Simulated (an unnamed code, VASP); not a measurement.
**One calculation of TiO2, two programs**

```
O Ti
1.0
     2.94000    0.00000    0.00000
     0.00000    6.50538    0.00000
     0.00000    0.00000   23.04250
O Ti
12 6
Direct
  0.00000 0.00000 0.30381
  0.50000 0.31432 0.34929
  0.50000 0.68568 0.34929
  0.00000 0.00000 0.41530
  0.00000 0.50000 0.44350
  0.50000 0.79541 0.50000
  0.50000 0.20459 0.50000
  0.00000 0.50000 0.55650
  0.00000 0.00000 0.58470
  0.50000 0.31432 0.65071
  0.50000 0.68568 0.65071
  0.00000 0.00000 0.69620
  0.00000 0.50000 0.36319
  0.50000 0.00000 0.35133
  0.00000 0.00000 0.50000
  0.50000 0.50000 0.50000
  0.00000 0.50000 0.63681
  0.50000 0.00000 0.64867
```

Alike in both runs: functional PBE; k mesh 7 × 3 × 1; occupations gaussian, width 0.03 eV; no spin polarisation.

The unnamed code relaxed the structure, and its values are those at the end. VASP's run is a single point on that final structure, the one shown.

|  | VASP | unnamed code |
| --- | --- | --- |
| version | VASP 6.6.1 | unnamed code |
| potentials or method | VASP PAW PBE potentials, release 64 (O, Ti_sv) | scalar-relativistic, plane waves, PAW |
| plane-wave cutoff (eV) | 520 | 420 |
| valence electrons in the cell | 144 | 144 |

```tsv
	VASP	unnamed code	unnamed code less VASP
gap on the k mesh at the Fermi level (eV)	1.36	1.38	+0.025
least direct gap on the mesh (eV)	1.36	1.38	+0.025
rms of the force components (eV/Å)	0.030	0.010	-0.0199
```

The functional is the same, so the differences come from potentials, cutoffs and numerics.

Cost of the runs:

|  | unnamed code | VASP |
| --- | --- | --- |
| wall time | 30 s | not given |
| run on | 4 threads | 1 core |
| processor | Intel Xeon 6975P-C (Granite Rapids) | virtual AMD Turin |
| launch command | `dft run input.yaml --threads 4 --pin off --max-ram 12288MiB --backend cpu --events-out ev --progress --plain --runs-dir out` | `mpirun -np 1 vasp_std > vasp.out` |

Each run was timed once on a host shared with other jobs, which can slow it. The unnamed code's time covers its whole relaxation, of 6 steps. The unnamed code was a development build. These times show the scale of the cost.
